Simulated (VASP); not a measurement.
Write the native input for VASP 6.6.1 that does the following.

| Quantity | Value |
| --- | --- |
| Task | single point |
| Functional | PBEsol |
| Potentials or basis | VASP PAW PBE potentials, release 64 (In_d, Se) |
| Cutoff | 500 eV |
| k mesh | 4 × 4 × 4 |
| Occupations | gaussian, width 0.02 eV |
| Spin | no spin polarisation |
| Dipole correction | no |
| Further INCAR settings | ALGO = Normal; EDIFF = 1e-06; NBANDS = 27 |

The structure of InSe lies in POSCAR:

```
InSe
1.0
    5.8737883466     -2.0555339809      0.0830706590
    5.8737883466      2.0555339809      0.0830706590
   -1.6692226498      0.0000000000      4.2483732588
In Se
2 2
Direct
    0.1142011497      0.1142011497      0.9708990761
    0.8857988503      0.8857988503      0.0291009239
    0.3452893269      0.3452893269      0.3625032440
    0.6547106731      0.6547106731      0.6374967560
```

The input as run:

INCAR

```
SYSTEM = InSe
PREC = Accurate ; ENCUT = 500
EDIFF = 1E-6 ; ISMEAR = 0
SIGMA = 0.02 ; LREAL = .False.
LASPH = .True. ; NELM = 120
ALGO = Normal ; ISIF = 2
LWAVE = .False. ; LCHARG = .True.
GGA = PS ; LELF = .True.
LVHAR = .True. ; NBANDS = 27
GGA_COMPAT = .False.
```

KPOINTS

```
regular mesh
0
Gamma
  4 4 4
  0 0 0
```

Potentials or basis: VASP PAW PBE potentials, release 64 (In_d, Se).

The run is started by

```sh
$ cat potpaw_PBE.64/In_d/POTCAR potpaw_PBE.64/Se/POTCAR > POTCAR
$ mpirun -np 1 vasp_std > vasp.out
```

It gave:

- Pressure: 0.0 GPa
- Largest force: 0.026 eV/Å
- Band gap on the k mesh: 1.06 eV

Caveat: the PAW data sets were made with another functional, which shifts forces and pressure a little; spin-orbit coupling is left out, which moves the levels of the heavy elements.

Wall time 73 s on 1 thread of Intel Xeon 8481C, on a shared host, peak memory 0.29 GiB.
